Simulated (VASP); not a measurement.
# NbTe2Mo3 (P4mm) in VASP: notebook

Runs on NbTe2Mo3. Level: PBE. Tasks: single point.

All numbers are computed with VASP 6.6.1; they aren't measurements. Logs are shortened: lines on timing, memory, paths and dates and some standing lists are left out, and cuts for length are marked.

### Step 1. The cell of the first run

The structure is tetragonal, space group P4mm (No. 99). The conventional cell has a = 4.243 Å, b = 4.243 Å, c = 6.697 Å, α = 90.00°, β = 90.00°, γ = 90.00°. Nb (site symmetry 4mm) has 4 Mo at 2.70 Å and 6 Te at 2.97 to 3.73 Å within 3.8 Å. Te (site symmetry 4mm) has 6 Mo at 3.00 to 3.70 Å and 4 Nb at 3.04 Å and 4 Te at 3.90 Å within 3.9 Å. Te (site symmetry 4mm) has 8 Mo at 2.96 to 3.04 Å and 2 Nb at 2.97 to 3.73 Å and 4 Te at 3.90 Å within 3.9 Å. Mo (site symmetry 2mm) has 6 Mo at 2.63 to 3.00 Å and 2 Nb at 2.70 Å and 4 Te at 2.96 to 3.02 Å within 3.5 Å. Mo (site symmetry 4mm) has 4 Mo at 2.63 Å and 5 Te at 3.00 to 3.04 Å within 3.5 Å.

The cell was generated, and may not be a known phase.

### Step 2. Single point, PBE

INCAR

```
  PREC = Accurate
  ENCUT = 500
  EDIFF = 1E-6
  ISMEAR = 0
  SIGMA = 0.2
  LREAL = False
  LASPH = True
  NELM = 120
  ALGO = Normal
  ISIF = 2
  LWAVE = False
  LCHARG = False
  GGA = PE
  NBANDS = 42
  GGA_COMPAT = False
```

KPOINTS

```
Automatic mesh
0
Gamma
  4 4 2
```

POSCAR

```
NbTe2Mo3
1.0
    4.2434481715      0.0000000000      0.0000000000
    0.0000000000      4.2434481715      0.0000000000
    0.0000000000      0.0000000000      6.6969627833
Nb Te Mo
1 2 3
Direct
    0.0000000000      0.0000000000      0.7559505773
    0.5000000000      0.5000000000      0.6845790596
    0.0000000000      0.0000000000      0.3128330427
    0.5000000000      0.0000000000      1.0049685019
    0.0000000000      0.5000000000      1.0049685019
    0.5000000000      0.5000000000      0.2367023165
```

Potentials or basis: VASP PAW PBE potentials, release 64 (Nb_sv, Te, Mo_sv).

Launch:

```console
cat potpaw_PBE.64/Nb_sv/POTCAR potpaw_PBE.64/Te/POTCAR potpaw_PBE.64/Mo_sv/POTCAR > POTCAR
mpirun -np 1 vasp_std > vasp.out
```

OUTCAR:

```text
PREC = Accurate
   ENCUT = 500
   EDIFF = 1E-6
   ISMEAR = 0
   LREAL = False
   LASPH = True
   NELM = 120
   ISIF = 2
   GGA = PE

 ion  position               nearest neighbor table
   1  0.000  0.000  0.756-   4 2.70   5 2.70   5 2.70   4 2.70   3 2.97   2 3.04   2 3.04   2 3.04
                             2 3.04
   2  0.500  0.500  0.685-   6 3.00   5 3.02   4 3.02   4 3.02   5 3.02   1 3.04   1 3.04   1 3.04
                             1 3.04
   3  0.000  0.000  0.313-   4 2.96   5 2.96   5 2.96   4 2.96   1 2.97   6 3.04   6 3.04   6 3.04
                             6 3.04
   4  0.500  0.000  0.005-   6 2.63   6 2.63   1 2.70   1 2.70   3 2.96   3 2.96   5 3.00   5 3.00
                             5 3.00   5 3.00   2 3.02   2 3.02
   5  0.000  0.500  0.005-   6 2.63   6 2.63   1 2.70   1 2.70   3 2.96   3 2.96   4 3.00   4 3.00
                             4 3.00   4 3.00   2 3.02   2 3.02
   6  0.500  0.500  0.237-   4 2.63   5 2.63   4 2.63   5 2.63   2 3.00   3 3.04   3 3.04   3 3.04
                             3 3.04

  LATTYP: Found a simple tetragonal cell.
 ALAT       =     4.2434481715
 C/A-ratio  =     1.5781888956

  Lattice vectors:

 A1 = (   4.2434481715,   0.0000000000,   0.0000000000)
 A2 = (   0.0000000000,   4.2434481715,   0.0000000000)
 A3 = (   0.0000000000,   0.0000000000,   6.6969627833)

Analysis of symmetry for initial positions (statically):
=====================================================================
 Subroutine PRICEL returns:
 Original cell was already a primitive cell.

 Routine SETGRP: Setting up the symmetry group for a
 simple tetragonal supercell.

 Subroutine GETGRP returns: Found  8 space group operations
 (whereof  8 operations were pure point group operations)
 out of a pool of 16 trial point group operations.

The static configuration has the point symmetry C_4v.

Analysis of symmetry for dynamics (positions and initial velocities):
=====================================================================
 Subroutine PRICEL returns:
 Original cell was already a primitive cell.

 Routine SETGRP: Setting up the symmetry group for a
 simple tetragonal supercell.

 Subroutine GETGRP returns: Found  8 space group operations
 (whereof  8 operations were pure point group operations)
 out of a pool of 16 trial point group operations.

The dynamic configuration has the point symmetry C_4v.

 Subroutine INISYM returns: Found  8 space group operations
 (whereof  8 operations are pure point group operations),
 and found     1 'primitive' translations

----------------------------------------------------------------------------------------

                                     Primitive cell

  volume of cell :     120.5912

  direct lattice vectors                    reciprocal lattice vectors
     4.243448171  0.000000000  0.000000000     0.235657409  0.000000000  0.000000000
     0.000000000  4.243448171  0.000000000     0.000000000  0.235657409  0.000000000
     0.000000000  0.000000000  6.696962783     0.000000000  0.000000000  0.149321421

  length of vectors
     4.243448171  4.243448171  6.696962783     0.235657409  0.235657409  0.149321421

  position of ions in fractional coordinates (direct lattice)
     0.000000000  0.000000000  0.755950577
     0.500000000  0.500000000  0.684579060
     0.000000000  0.000000000  0.312833043
     0.500000000  0.000000000  0.004968502
     0.000000000  0.500000000  0.004968502
     0.500000000  0.500000000  0.236702317

  ion indices of the primitive-cell ions
   primitive index   ion index
                 1           1
                 2           2
                 3           3
                 4           4
                 5           5
                 6           6

----------------------------------------------------------------------------------------

 KPOINTS: Automatic mesh

Automatic generation of k-mesh.
 Grid dimensions read from file:
 generate k-points for:    4    4    2

 Generating k-lattice:

  Cartesian coordinates                     Fractional coordinates (reciprocal lattice)
     0.058914352  0.000000000  0.000000000     0.250000000  0.000000000  0.000000000
     0.000000000  0.058914352  0.000000000     0.000000000  0.250000000  0.000000000
     0.000000000  0.000000000  0.074660711     0.000000000  0.000000000  0.500000000

  Length of vectors
     0.058914352  0.058914352  0.074660711

  Shift w.r.t. Gamma in fractional coordinates (k-lattice)
     0.000000000  0.000000000  0.000000000

 Subroutine IBZKPT returns following result:
 ===========================================

 Found     12 irreducible k-points:

 Following reciprocal coordinates:
            Coordinates               Weight
  0.000000  0.000000  0.000000      1.000000
  0.250000  0.000000  0.000000      4.000000
  0.500000  0.000000  0.000000      2.000000
  0.250000  0.250000  0.000000      4.000000
  0.500000  0.250000  0.000000      4.000000
  0.500000  0.500000  0.000000      1.000000
  0.000000  0.000000  0.500000      1.000000
  0.250000  0.000000  0.500000      4.000000
  0.500000  0.000000  0.500000      2.000000
  0.250000  0.250000  0.500000      4.000000
  0.500000  0.250000  0.500000      4.000000
  0.500000  0.500000  0.500000      1.000000
   k-points           NKPTS =     12   k-points in BZ     NKDIM =     12   number of bands    NBANDS=     42
   number of dos      NEDOS =    301   number of ions     NIONS =      6
   total plane-waves  NPLWV =  51200
   dimension x,y,z NGX =    32 NGY =   32 NGZ =   50
   dimension x,y,z NGXF=    64 NGYF=   64 NGZF=  100
   ions per type =               1   2   3
   NGX,Y,Z   is equivalent  to a cutoff of  12.54, 12.54, 12.41 a.u.
   NGXF,Y,Z  is equivalent  to a cutoff of  25.07, 25.07, 24.82 a.u.
 SYSTEM =  unknown system
   PREC   = accura    normal or accurate (medium, high low for compatibility)
   ISTART =      0    job   : 0-new  1-cont  2-samecut
   ICHARG =      2    charge: 1-file 2-atom 10-const
   ISPIN  =      1    spin polarized calculation?
   LNONCOLLINEAR =      F non collinear calculations
   LSORBIT =      F    spin-orbit coupling
   LASPH  =      T    aspherical Exc in radial PAW
   ENCUT  =  500.0 eV  36.75 Ry    6.06 a.u.   7.74  7.74 12.21*2*pi/ulx,y,z
   NELM   =    120;   NELMIN=  2; NELMDL= -5     # of ELM steps
   EDIFF  = 0.1E-05   stopping-criterion for ELM
   LREAL  =      F    real-space projection
   EDIFFG = 0.1E-04   stopping-criterion for IOM
   NSW    =      0    number of steps for IOM
   IBRION =     -1    ionic relax: 0-MD 1-quasi-New 2-CG
   NFREE  =      0    steps in history (QN), initial steepest desc. (CG)
   ISIF   =      2    stress and relaxation
   ISYM   =      2    0-nonsym 1-usesym 2-fastsym
   POTIM  = 0.5000    time-step for ionic-motion
   TEBEG  =    0.0;   TEEND  =   0.0 temperature during run
   PSTRESS=    0.0 pullay stress
   NELECT =      67.0000    total number of electrons
   NUPDOWN=      -1.0000    fix difference up-down
   EMIN   =  10.00;   EMAX   =-10.00  energy-range for DOS
   EFERMI =   0.00;   METHOD = LEGACY
   ISMEAR =     0;   SIGMA  =   0.20  broadening in eV -4-tet -1-fermi 0-gaus
   EFERMI_NEDOS =   21; number of points for ismear=-14 and -15
   IALGO  =     38    algorithm
   IMIX   =      4    mixing-type and parameters
     AMIX     =   0.40;   BMIX     =  1.00
     AMIX_MAG =   1.60;   BMIX_MAG =  1.00
  volume/ion in A,a.u.               =      20.10       135.63
  Fermi-wavevector in a.u.,A,eV,Ry     =   1.345843  2.543275 24.644158  1.811295
  Thomas-Fermi vector in A             =   2.473724
   LORBIT       =      0    0 simple, 1 ext, 2 COOP (PROOUT), +10 PAW based schemes
   GGA     = PE    functional components
   LHFCALC =     F    Hartree Fock is set to
   AEXX    =    0.0000 exact exchange contribution
   IVDW    =     0    specifies the selected vdW correction
   LEPSILON=     F    determine dielectric tensor
   LRPA    =     F    only Hartree local field effects (RPA)
 non-spin polarized calculation
 Gauss-broadening in eV      SIGMA  =   0.20
  energy-cutoff  :      500.00
  volume of cell :      120.59
 maximum number of plane-waves:      3096
 NGX is ok and might be reduce to    32

 number of electron      67.0000010 magnetization

 Free energy of the ion-electron system (eV)
  ---------------------------------------------------
  ext. energy  EPLUGINS =         0.00000000
  ---------------------------------------------------
  free energy    TOTEN  =       -48.13424478 eV

  energy without entropy =      -48.03368116  energy(sigma->0) =      -48.08396297

 E-fermi :  10.8889     XC(G=0): -11.6946

 val. band max:       10.8602012575   @ k =   0.2500   0.2500   0.5000
 cond. band min:      10.9342839315   @ k =   0.5000   0.2500   0.5000
 fundamental gap:      0.0740826741
 Fermi energy:        10.8889457451

 k-point     1 :       0.0000    0.0000    0.0000
  band No.  band energies     occupation
      1     -50.0596      2.00000
      2     -49.8128      2.00000
      3     -49.8040      2.00000
      4     -43.9674      2.00000
      5     -24.5418      2.00000
      6     -24.5418      2.00000
[... 34 lines left out ...]
     41      13.5468      0.00000
     42      13.6012      0.00000

 k-point     2 :       0.2500    0.0000    0.0000
  band No.  band energies     occupation
      1     -50.0405      2.00000
      2     -49.8292      2.00000
      3     -49.8066      2.00000
      4     -43.9679      2.00000
      5     -24.5175      2.00000
      6     -24.5125      2.00000
[... 34 lines left out ...]
     41      13.2824      0.00000
     42      13.4783      0.00000

 k-point     3 :       0.5000    0.0000    0.0000
  band No.  band energies     occupation
      1     -50.0171      2.00000
      2     -49.8525      2.00000
      3     -49.8066      2.00000
      4     -43.9685      2.00000
      5     -24.4799      2.00000
      6     -24.4554      2.00000
[... 357 lines left out ...]
      4     -43.9690      2.00000
      5     -24.6013      2.00000
      6     -24.4552      2.00000
[... 34 lines left out ...]
     41      12.9708      0.00000
     42      13.0904      0.00000

 k-point    12 :       0.5000    0.5000    0.5000
  band No.  band energies     occupation
      1     -49.9727      2.00000
      2     -49.8514      2.00000
      3     -49.8514      2.00000
      4     -43.9695      2.00000
      5     -24.6567      2.00000
      6     -24.4529      2.00000
[... 34 lines left out ...]
     41      13.7135      0.00000
     42      13.7295      0.00000

------------------------ aborting loop because EDIFF is reached ----------------------------------------

  FORCE on cell =-STRESS in cart. coord.  units (eV):
  Direction    XX          YY          ZZ          XY          YZ          ZX
  --------------------------------------------------------------------------------------
  -------------------------------------------------------------------------------------
  Total        0.1182541      0.1182541      0.0957442      0.0000000      0.0000000     -0.0000000
  in kB        1.5711265      1.5711265      1.2720597      0.0000000      0.0000000     -0.0000000
  external PRESSURE =       1.4714376 kB  Pullay stress =       0.0000000 kB

 VOLUME and BASIS-vectors are now :
 -----------------------------------------------------------------------------
  energy-cutoff  :      500.00
  volume of cell :      120.59
      direct lattice vectors                 reciprocal lattice vectors
     4.243448171  0.000000000  0.000000000     0.235657409  0.000000000  0.000000000
     0.000000000  4.243448171  0.000000000     0.000000000  0.235657409  0.000000000
     0.000000000  0.000000000  6.696962783     0.000000000  0.000000000  0.149321421

 POSITION                                       TOTAL-FORCE (eV/Angst)
 -----------------------------------------------------------------------------------
      0.00000      0.00000      5.06257         0.000000     -0.000000      0.009699
      2.12172      2.12172      4.58460         0.000000      0.000000      0.016804
      0.00000      0.00000      2.09503         0.000000     -0.000000     -0.028536
      2.12172      0.00000      0.03327         0.000000     -0.000000     -0.014956
      0.00000      2.12172      0.03327         0.000000      0.000000     -0.014956
      2.12172      2.12172      1.58519         0.000000     -0.000000      0.031945
 -----------------------------------------------------------------------------------
    total drift:                                0.000000     -0.000000      0.000150

  FREE ENERGIE OF THE ION-ELECTRON SYSTEM (eV)
  ---------------------------------------------------
  free  energy   TOTEN  =       -48.1342447827 eV

  energy  without entropy=      -48.0336811630  energy(sigma->0) =      -48.08396297
```

It took 62 s on 1 thread of Intel Xeon 8481C, shared host; peak memory 0.24 GiB.

What came out:

```
Free energy            : -48.1342 eV
Pressure               : 0.1 GPa
Largest force          : 0.032 eV/Å
Band gap on the k mesh : zero (an odd number of electrons rules out a gap without spin polarisation)
```

Forces in eV/Å, atoms in the order of the input:
```
Nb   0.000  0.000  0.010
Te   0.000  0.000  0.017
Te   0.000  0.000 -0.029
Mo   0.000  0.000 -0.015
Mo   0.000  0.000 -0.015
Mo   0.000  0.000  0.032
```

Caveat: the k points lie up to 0.47 Å⁻¹ apart, too coarse for converged energies and pressures of a metal; spin-orbit coupling is left out, which moves the levels of the heavy elements.

### Step 3. Single point, PBE

This run uses another cell than the first one, of 20.69 Å³/atom.

INCAR

```
SYSTEM = NbTe2Mo3
  ALGO = Normal
  EDIFF = 1E-6
  ENCUT = 500
  GGA = PE
  GGA_COMPAT = .False.
  ISIF = 2
  ISMEAR = 0
  LASPH = .True.
  LCHARG = .False.
  LREAL = .False.
  LWAVE = .False.
  NBANDS = 42
  NELM = 120
  PREC = Accurate
  SIGMA = 0.2
```

KPOINTS

```
k-points
0
Gamma
  5 5 2
  0 0 0
```

POSCAR

```
NbTe2Mo3
1.0
    3.3070335923      0.0000000000      0.0000000000
    0.0000000000      3.3070335923      0.0000000000
    0.0000000000      0.0000000000     11.3505960244
Nb Te Mo
1 2 3
Direct
    0.0000000000      0.0000000000      0.4325325223
    0.5000000000      0.5000000000      0.8429224637
    0.0000000000      0.0000000000      0.1569744317
    0.5000000000      0.5000000000      0.5710100941
    0.5000000000      0.5000000000      0.2967912181
    0.0000000000      0.0000000000      0.6997692701
```

Potentials or basis: VASP PAW PBE potentials, release 64 (Nb_sv, Te, Mo_sv).

Launch:

```console
cat potpaw_PBE.64/Nb_sv/POTCAR potpaw_PBE.64/Te/POTCAR potpaw_PBE.64/Mo_sv/POTCAR > POTCAR
mpirun -np 1 vasp_std > vasp.out
```

Run time: 83 s. Hardware: 1 thread of Intel Xeon (Emerald Rapids), shared host; peak memory 0.23 GiB.

The run converged. Its results:

* Free energy: -49.6777 eV
* Pressure: 0.5 GPa
* Largest force: 0.070 eV/Å
* Band gap on the k mesh: zero (an odd number of electrons rules out a gap without spin polarisation)

Forces in eV/Å, atoms in the order of the input:
```
Nb   0.000  0.000  0.051
Te   0.000  0.000  0.070
Te   0.000  0.000 -0.059
Mo   0.000  0.000 -0.056
Mo   0.000  0.000 -0.043
Mo   0.000  0.000  0.036
```

Stress tensor (GPa, compression positive):
```
0.41 0.00 0.00
0.00 0.41 0.00
0.00 0.00 0.69
```

Levels at points of the mesh, in eV from the Fermi level:
| k point | band 30 | band 31 | band 32 | band 33 | band 34 | band 35 | band 36 | band 37 |
| --- | --- | --- | --- | --- | --- | --- | --- | --- |
| (0.00, 0.00, 0.00) | -1.20 | -0.92 | -0.70 | -0.70 | -0.21 | 0.47 | 0.57 | 0.57 |
| (0.00, 0.00, 0.50) | -1.20 | -0.92 | -0.70 | -0.70 | -0.21 | 0.33 | 0.49 | 0.49 |

Caveat: the k points lie up to 0.38 Å⁻¹ apart, too coarse for converged energies and pressures of a metal; spin-orbit coupling is left out, which moves the levels of the heavy elements; this functional lacks dispersion, which binds layers or chains, so the pressure and a relaxed spacing across them are unreliable.

The gap in the log of VASP goes by the Fermi energy; the results here count the filled bands.